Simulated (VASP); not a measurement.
The system is TlB3P4.

```xyz
8
Lattice="4.0174 -5.7048 0.0000 4.0174 5.7048 0.0000 0.0000 0.0000 4.0618" Properties=species:S:1:pos:R:3 pbc="T T T"
Tl    4.0174    0.0000    0.0000
B     2.0087    2.8524    2.0309
B     2.0087   -2.8524    2.0309
B     0.0000    0.0000    0.0000
P     4.0174    2.8588    0.0000
P     6.0143    0.0000    2.0309
P     2.0205    0.0000    2.0309
P     4.0174   -2.8588    0.0000
```

| Quantity | Value |
| --- | --- |
| Program | VASP 6.6.1 |
| Task | relaxation of cell and atoms |
| Functional | PBEsol |
| Potentials or basis | VASP PAW PBE potentials, release 64 (Tl_d, B, P) |
| Cutoff | 600 eV |
| k mesh | 4 × 4 × 6 |
| Occupations | fermi-dirac, width 0.03 eV |
| Spin | no spin polarisation |

At the start: pressure -18.6 GPa; volume 23.27 Å³/atom.

Q: Where does the relaxation end?

A: Over 33 steps the energy falls by 1310.5 meV/atom and the volume is 12.98 Å³/atom (-44.2 %); space group Cmmm (No. 65, to 0.1 Å) before and after.

Step by step:
| step | energy change (eV) | largest force (eV/Å) | pressure (GPa) | volume (Å³) |
| --- | --- | --- | --- | --- |
| 1 | 0.0000 | 1.0258 | -18.64 | 186.18 |
| 2 | -7.3797 | 3.5456 | -11.34 | 122.34 |
| 3 | -8.1305 | 4.8438 | 1.48 | 106.62 |
| 4 | -9.8815 | 0.3945 | 16.23 | 93.40 |
| 5 | -9.9477 | 1.2493 | 12.66 | 95.22 |
| 6 | -10.3121 | 0.2704 | -4.93 | 108.13 |
| 7 | -10.3837 | 0.2009 | -0.71 | 103.98 |
| 8 | -10.3998 | 0.0786 | -0.01 | 103.49 |
| 9 | -10.4029 | 0.1806 | 0.50 | 103.17 |
| 10 | -10.4098 | 0.1329 | -0.10 | 103.68 |
| 11 | -10.4232 | 0.2353 | -1.65 | 104.99 |
| 12 | -10.3368 | 0.7596 | -4.69 | 107.56 |
| 13 | -10.4233 | 0.2583 | -1.82 | 105.13 |
| 14 | -10.4242 | 0.2645 | -1.88 | 105.17 |
| 15 | -10.4264 | 0.2819 | -2.03 | 105.29 |
| 16 | -10.4279 | 0.3130 | -2.35 | 105.53 |
| 17 | -10.4318 | 0.3088 | -2.25 | 105.46 |
| 18 | -10.4430 | 0.2952 | -1.97 | 105.23 |
| 19 | -10.4613 | 0.2827 | -1.40 | 104.78 |
| 20 | -10.4704 | 0.3073 | -0.19 | 103.85 |
| 21 | -10.4721 | 0.3013 | -0.56 | 104.13 |
| 22 | -10.4760 | 0.2458 | -0.43 | 104.05 |
| 23 | -10.4831 | 0.0780 | -0.01 | 103.81 |
| 24 | -10.4783 | 0.2065 | 0.82 | 103.31 |
| 25 | -10.4841 | 0.0222 | 0.27 | 103.65 |
| 26 | -10.4841 | 0.0109 | 0.24 | 103.67 |
| 27 | -10.4842 | 0.0120 | 0.12 | 103.76 |
| 28 | -10.4843 | 0.0129 | -0.01 | 103.87 |
| 29 | -10.4843 | 0.0129 | -0.01 | 103.88 |
| 30 | -10.4843 | 0.0129 | -0.03 | 103.90 |
| 31 | -10.4843 | 0.0130 | -0.03 | 103.89 |
| 32 | -10.4843 | 0.0100 | -0.02 | 103.89 |
| 33 | -10.4843 | 0.0042 | 0.00 | 103.87 |

Final structure:
```xyz
8
Lattice="3.5232 -4.5664 0.0000 3.5232 4.5664 0.0000 0.0000 0.0000 3.2282" Properties=species:S:1:pos:R:3 pbc="T T T"
Tl    3.5232    0.0000    0.0000
B     1.7616    2.2832    1.6141
B     1.7616   -2.2832    1.6141
B     0.0000    0.0000    0.0000
P     3.5232    2.5723    0.0000
P     5.6037    0.0000    1.6141
P     1.4428    0.0000    1.6141
P     3.5232   -2.5723    0.0000
```

Caveat: the volume moved by over 15 % at a fixed basis, so the end points are rough; the PAW data sets were made with another functional, which shifts forces and pressure a little.

Time and hardware: the PBEsol cell relaxation behind this (8 atoms in its input) took 40 min of wall time on one MPI rank of Intel Xeon Platinum 8488C (Sapphire Rapids). Launch command: `mpirun -np 1 vasp_std > vasp.out`. The host was shared, so the time is rough.
